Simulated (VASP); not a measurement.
TiCo: single point with PBEsol

The system is TiCo.

```
Co Ti
1.0
     2.85294    0.00000    0.00000
     0.00000    2.85294    0.00000
     0.00000    0.00000    2.85294
Co Ti
1 1
Direct
  0.50000 0.50000 0.50000
  0.00000 0.00000 0.00000
```

* Program: VASP 6.6.1
* Task: single point
* Functional: PBEsol
* Potentials or basis: VASP PAW PBE potentials, release 64 (Co, Ti_sv)
* Cutoff: 520 eV
* k mesh: 9 × 9 × 9
* Occupations: fermi-dirac, width 0.05 eV
* Spin: collinear spin, ferromagnetic start
* Starting moments: [2.0, 1.0] μB
* Dipole correction: no
* Further INCAR settings: ALGO = Normal; EDIFF = 1e-07; NBANDS = 22

```json
{
  "Pressure": "19.2 GPa",
  "Net moment": "0.47 μB per cell",
  "Site moments": "Co +0.47; Ti +0.01 μB",
  "Valence electrons inside the program's atomic spheres": "Co 8.55; Ti 10.51"
}
```

Levels at points of the mesh, in eV from the Fermi level:
Spin up:
```csv
k point,band 6,band 7,band 8,band 9,band 10,band 11,band 12,band 13,band 14,band 15
"(0.00, 0.00, 0.00)",-4.75,-4.75,-1.93,-1.93,-1.93,0.72,0.72,3.19,3.19,3.19
```
Spin down:
```
           k point  band 7  band 8  band 9  band 10  band 11  band 12  band 13  band 14
(0.00, 0.00, 0.00)   -4.45   -1.64   -1.64    -1.64     1.00     1.00     3.26     3.26
```

It took 46 s on 1 thread of Intel(R) Xeon(R) Platinum 8259CL CPU @ 2.50GHz (Skylake/Cascade Lake) (shared host), peak memory 0.17 GiB.

Caveat: the cell stands under pressure; the PAW data sets were made with another functional, which shifts forces and pressure a little.
